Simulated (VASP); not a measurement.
# RaSi2 (Fm-3m) in VASP: settings compared, part 2 of 3

VASP 6.6.1. The steps go on from the part before.

## (5) Single point, PBEsol

This run uses another cell than the first one, of 33.11 Å³/atom.

INCAR reads:

```
  PREC = Accurate
  ENCUT = 500
  EDIFF = 1E-6
  ISMEAR = 0
  SIGMA = 0.05
  LREAL = F
  LASPH = T
  NELM = 120
  ALGO = Normal
  ISIF = 2
  LWAVE = F
  LCHARG = F
  GGA = PS
  NBANDS = 16
  GGA_COMPAT = F
```

KPOINTS reads:

```
regular mesh
0
Gamma
  8 8 8
```

POSCAR reads:

```
RaSi2
1.0
    0.0000000000      3.6757518826      3.6757518826
    3.6757518826      0.0000000000      3.6757518826
    3.6757518826      3.6757518826      0.0000000000
Ra Si
1 2
Direct
    0.0000000000      0.0000000000      0.0000000000
    0.2500000000      0.2500000000      0.2500000000
    0.7500000000      0.7500000000      0.7500000000
```

Potentials or basis: VASP PAW PBE potentials, release 64 (Ra_sv, Si).

Command:

```console
$ cat potpaw_PBE.64/Ra_sv/POTCAR potpaw_PBE.64/Si/POTCAR > POTCAR
$ mpirun -np 1 vasp_std > vasp.out
```

OUTCAR:

```text
PREC = Accurate
   ENCUT = 500
   EDIFF = 1E-6
   ISMEAR = 0
   LREAL = F
   LASPH = T
   NELM = 120
   ISIF = 2
   GGA = PS

 ion  position               nearest neighbor table
   1  0.000  0.000  0.000-   3 3.18   3 3.18   3 3.18   2 3.18   3 3.18   2 3.18   2 3.18   2 3.18

   2  0.250  0.250  0.250-   1 3.18   1 3.18   1 3.18   1 3.18
   3  0.750  0.750  0.750-   1 3.18   1 3.18   1 3.18   1 3.18

  LATTYP: Found a face centered cubic cell.
 ALAT       =     7.3515037652

  Lattice vectors:

 A1 = (   0.0000000000,   3.6757518826,   3.6757518826)
 A2 = (   3.6757518826,   0.0000000000,   3.6757518826)
 A3 = (   3.6757518826,   3.6757518826,   0.0000000000)

Analysis of symmetry for initial positions (statically):
=====================================================================
 Subroutine PRICEL returns:
 Original cell was already a primitive cell.

 Routine SETGRP: Setting up the symmetry group for a
 face centered cubic supercell.

 Subroutine GETGRP returns: Found 48 space group operations
 (whereof 48 operations were pure point group operations)
 out of a pool of 48 trial point group operations.

The static configuration has the point symmetry O_h .

Analysis of symmetry for dynamics (positions and initial velocities):
=====================================================================
 Subroutine PRICEL returns:
 Original cell was already a primitive cell.

 Routine SETGRP: Setting up the symmetry group for a
 face centered cubic supercell.

 Subroutine GETGRP returns: Found 48 space group operations
 (whereof 48 operations were pure point group operations)
 out of a pool of 48 trial point group operations.

The dynamic configuration has the point symmetry O_h .

 Subroutine INISYM returns: Found 48 space group operations
 (whereof 48 operations are pure point group operations),
 and found     1 'primitive' translations

----------------------------------------------------------------------------------------

                                     Primitive cell

  volume of cell :      99.3273

  direct lattice vectors                    reciprocal lattice vectors
     0.000000000  3.675751883  3.675751883    -0.136026592  0.136026592  0.136026592
     3.675751883  0.000000000  3.675751883     0.136026592 -0.136026592  0.136026592
     3.675751883  3.675751883  0.000000000     0.136026592  0.136026592 -0.136026592

  length of vectors
     5.198298164  5.198298164  5.198298164     0.235604968  0.235604968  0.235604968

  position of ions in fractional coordinates (direct lattice)
     0.000000000  0.000000000  0.000000000
     0.250000000  0.250000000  0.250000000
     0.750000000  0.750000000  0.750000000

  ion indices of the primitive-cell ions
   primitive index   ion index
                 1           1
                 2           2
                 3           3

----------------------------------------------------------------------------------------

 KPOINTS: regular mesh

Automatic generation of k-mesh.
 Grid dimensions read from file:
 generate k-points for:    8    8    8

 Generating k-lattice:

  Cartesian coordinates                     Fractional coordinates (reciprocal lattice)
    -0.017003324  0.017003324  0.017003324     0.125000000  0.000000000  0.000000000
     0.017003324 -0.017003324  0.017003324     0.000000000  0.125000000  0.000000000
     0.017003324  0.017003324 -0.017003324     0.000000000  0.000000000  0.125000000

  Length of vectors
     0.029450621  0.029450621  0.029450621

  Shift w.r.t. Gamma in fractional coordinates (k-lattice)
     0.000000000  0.000000000  0.000000000

 Subroutine IBZKPT returns following result:
 ===========================================

 Found     29 irreducible k-points:

 Following reciprocal coordinates:
            Coordinates               Weight
  0.000000  0.000000  0.000000      1.000000
  0.125000  0.000000  0.000000      8.000000
  0.250000  0.000000  0.000000      8.000000
  0.375000  0.000000  0.000000      8.000000
  0.500000  0.000000  0.000000      4.000000
  0.125000  0.125000  0.000000      6.000000
[... 16 lines left out ...]
  0.500000  0.250000  0.125000     48.000000
 -0.375000  0.250000  0.125000     24.000000
 [... further k-points ...]
   k-points           NKPTS =     29   k-points in BZ     NKDIM =     29   number of bands    NBANDS=     16
   number of dos      NEDOS =    301   number of ions     NIONS =      3
   total plane-waves  NPLWV =  64000
   dimension x,y,z NGX =    40 NGY =   40 NGZ =   40
   dimension x,y,z NGXF=    80 NGYF=   80 NGZF=   80
   ions per type =               1   2
   NGX,Y,Z   is equivalent  to a cutoff of  12.79, 12.79, 12.79 a.u.
   NGXF,Y,Z  is equivalent  to a cutoff of  25.58, 25.58, 25.58 a.u.
 SYSTEM =  unknown system
   PREC   = accura    normal or accurate (medium, high low for compatibility)
   ISTART =      0    job   : 0-new  1-cont  2-samecut
   ICHARG =      2    charge: 1-file 2-atom 10-const
   ISPIN  =      1    spin polarized calculation?
   LNONCOLLINEAR =      F non collinear calculations
   LSORBIT =      F    spin-orbit coupling
   LASPH  =      T    aspherical Exc in radial PAW
   ENCUT  =  500.0 eV  36.75 Ry    6.06 a.u.   9.48  9.48  9.48*2*pi/ulx,y,z
   NELM   =    120;   NELMIN=  2; NELMDL= -5     # of ELM steps
   EDIFF  = 0.1E-05   stopping-criterion for ELM
   LREAL  =      F    real-space projection
   EDIFFG = 0.1E-04   stopping-criterion for IOM
   NSW    =      0    number of steps for IOM
   IBRION =     -1    ionic relax: 0-MD 1-quasi-New 2-CG
   NFREE  =      0    steps in history (QN), initial steepest desc. (CG)
   ISIF   =      2    stress and relaxation
   ISYM   =      2    0-nonsym 1-usesym 2-fastsym
   POTIM  = 0.5000    time-step for ionic-motion
   TEBEG  =    0.0;   TEEND  =   0.0 temperature during run
   PSTRESS=    0.0 pullay stress
   NELECT =      18.0000    total number of electrons
   NUPDOWN=      -1.0000    fix difference up-down
   EMIN   =  10.00;   EMAX   =-10.00  energy-range for DOS
[... 5 lines left out ...]
     AMIX     =   0.40;   BMIX     =  1.00
     AMIX_MAG =   1.60;   BMIX_MAG =  1.00
  volume/ion in A,a.u.               =      33.11       223.43
  Fermi-wavevector in a.u.,A,eV,Ry     =   0.926423  1.750686 11.677339  0.858260
  Thomas-Fermi vector in A             =   2.052384
   LORBIT       =      0    0 simple, 1 ext, 2 COOP (PROOUT), +10 PAW based schemes
   GGA     = PS    functional components
   LHFCALC =     F    Hartree Fock is set to
   AEXX    =    0.0000 exact exchange contribution
   IVDW    =     0    specifies the selected vdW correction
   LEPSILON=     F    determine dielectric tensor
   LRPA    =     F    only Hartree local field effects (RPA)
 non-spin polarized calculation
 Gauss-broadening in eV      SIGMA  =   0.05
  energy-cutoff  :      500.00
  volume of cell :       99.33
 maximum number of plane-waves:      2565
 NGX is ok and might be reduce to    40
   NGX = 19   NGY = 19   NGZ = 19

 number of electron      18.0000000 magnetization

 Free energy of the ion-electron system (eV)
  ---------------------------------------------------
  ext. energy  EPLUGINS =         0.00000000
  ---------------------------------------------------
  free energy    TOTEN  =       -10.31324876 eV

  energy without entropy =      -10.31020090  energy(sigma->0) =      -10.31172483

 E-fermi :   3.2526     XC(G=0):  -8.8511

 val. band max:        3.2119072769   @ k =   0.2500   0.1250   0.0000
 cond. band min:       3.2593931876   @ k =  -0.2500   0.1250   0.0000
 fundamental gap:      0.0474859107
 Fermi energy:         3.2526253519

 k-point     1 :       0.0000    0.0000    0.0000
  band No.  band energies     occupation
      1     -25.5439      2.00000
      2      -7.5294      2.00000
      3      -7.5294      2.00000
      4      -7.5294      2.00000
      5      -4.6808      2.00000
      6      -1.8616      2.00000
[... 8 lines left out ...]
     15       8.8398      0.00000
     16      10.0943      0.00000
[... 419 lines left out ...]
 k-point    24 :      -0.3750    0.2500    0.1250
  band No.  band energies     occupation
      1     -25.5334      2.00000
      2      -8.1120      2.00000
      3      -7.8143      2.00000
      4      -7.6405      2.00000
      5      -3.1434      2.00000
      6      -2.3567      2.00000
[... 8 lines left out ...]
     15       9.2222      0.00000
     16       9.4722      0.00000

 [... further k-points ...]

------------------------ aborting loop because EDIFF is reached ----------------------------------------

  FORCE on cell =-STRESS in cart. coord.  units (eV):
  Direction    XX          YY          ZZ          XY          YZ          ZX
  --------------------------------------------------------------------------------------
  -------------------------------------------------------------------------------------
  Total        0.0116108      0.0116108      0.0116108      0.0000000      0.0000000      0.0000000
  in kB        0.1872853      0.1872853      0.1872853      0.0000000      0.0000000      0.0000000
  external PRESSURE =       0.1872853 kB  Pullay stress =       0.0000000 kB

 VOLUME and BASIS-vectors are now :
 -----------------------------------------------------------------------------
  energy-cutoff  :      500.00
  volume of cell :       99.33
      direct lattice vectors                 reciprocal lattice vectors
     0.000000000  3.675751883  3.675751883    -0.136026592  0.136026592  0.136026592
     3.675751883  0.000000000  3.675751883     0.136026592 -0.136026592  0.136026592
     3.675751883  3.675751883  0.000000000     0.136026592  0.136026592 -0.136026592

 POSITION                                       TOTAL-FORCE (eV/Angst)
 -----------------------------------------------------------------------------------
      0.00000      0.00000      0.00000        -0.000000     -0.000000     -0.000000
      1.83788      1.83788      1.83788        -0.000000     -0.000000     -0.000000
      5.51363      5.51363      5.51363         0.000000      0.000000      0.000000
 -----------------------------------------------------------------------------------
    total drift:                               -0.000000      0.000000      0.000000

  FREE ENERGIE OF THE ION-ELECTRON SYSTEM (eV)
  ---------------------------------------------------
  free  energy   TOTEN  =       -10.3132487584 eV

  energy  without entropy=      -10.3102009049  energy(sigma->0) =      -10.31172483
```

OSZICAR:

```text
N       E                     dE             d eps       ncg     rms          rms(c)
DAV:   1     0.905914025489E+02    0.90591E+02   -0.65580E+03   928   0.904E+02
DAV:   2    -0.114100861203E+01   -0.91732E+02   -0.87544E+02  1304   0.172E+02
DAV:   3    -0.100811021838E+02   -0.89401E+01   -0.86760E+01  1304   0.551E+01
DAV:   4    -0.103433498712E+02   -0.26225E+00   -0.26207E+00  1408   0.110E+01
DAV:   5    -0.103513867651E+02   -0.80369E-02   -0.80368E-02  1504   0.146E+00    0.167E+01
DAV:   6    -0.103257199400E+02    0.25667E-01   -0.13224E-02  1312   0.567E-01    0.102E+01
DAV:   7    -0.103131169454E+02    0.12603E-01   -0.25180E-02  1224   0.788E-01    0.275E-01
DAV:   8    -0.103131360826E+02   -0.19137E-04   -0.22925E-03  1208   0.273E-01    0.700E-02
DAV:   9    -0.103132280981E+02   -0.92016E-04   -0.27642E-04  1680   0.813E-02    0.176E-01
DAV:  10    -0.103132441228E+02   -0.16025E-04   -0.33237E-05  1152   0.285E-02    0.170E-02
DAV:  11    -0.103132485231E+02   -0.44003E-05   -0.18792E-05  1256   0.203E-02    0.355E-02
DAV:  12    -0.103132487584E+02   -0.23534E-06   -0.13607E-06  1104   0.646E-03
   1 F= -.10313249E+02 E0= -.10311725E+02  d E =-.304785E-02
```

stdout:

```text
POSCAR found type information on POSCAR RaSi
 POSCAR found :  2 types and       3 ions
 scaLAPACK will be used
 -----------------------------------------------------------------------------
|                                                                             |
|                                                                             |
|     You enforced a specific xc type in the INCAR file but a different       |
|     I HOPE YOU KNOW WHAT YOU ARE DOING!                                     |
|                                                                             |
 -----------------------------------------------------------------------------

 LDA part: xc-table for (Slater+PW92), standard interpolation
 POSCAR, INCAR and KPOINTS ok, starting setup
 FFT: planning ... GRIDC
 FFT: planning ... GRID_SOFT
 FFT: planning ... GRID
 WAVECAR not read
 entering main loop
```

It took 54 s on 1 thread of Intel Xeon 8259CL, shared host; peak memory 0.27 GiB.

Results:

- Free energy: -10.3132 eV
- Pressure: 0.0 GPa
- Band gap on the k mesh: zero (bands 9 and 10 overlap by 0.40 eV)

Levels at points of the mesh, in eV from the Fermi level:
| k point | band 5 | band 6 | band 7 | band 8 | band 9 | band 10 | band 11 | band 12 | band 13 | band 14 |
| --- | --- | --- | --- | --- | --- | --- | --- | --- | --- | --- |
| (0.00, 0.00, 0.00) | -7.93 | -5.11 | -1.75 | -1.75 | -1.75 | 1.88 | 1.88 | 1.88 | 2.90 | 2.90 |
| (0.50, 0.00, 0.00) | -6.90 | -5.35 | -1.10 | -1.10 | 0.07 | 0.19 | 0.83 | 0.83 | 4.00 | 4.00 |
| (0.50, 0.50, 0.00) | -6.36 | -5.39 | -2.72 | -0.28 | -0.28 | 1.41 | 1.41 | 2.62 | 2.69 | 5.15 |

Caveat: the PAW data sets were made with another functional, which shifts forces and pressure a little; spin-orbit coupling is left out, which moves the levels of the heavy elements.

(Continued in part 3 of 3.)

The gap in the log of VASP goes by the Fermi energy; the results here count the filled bands.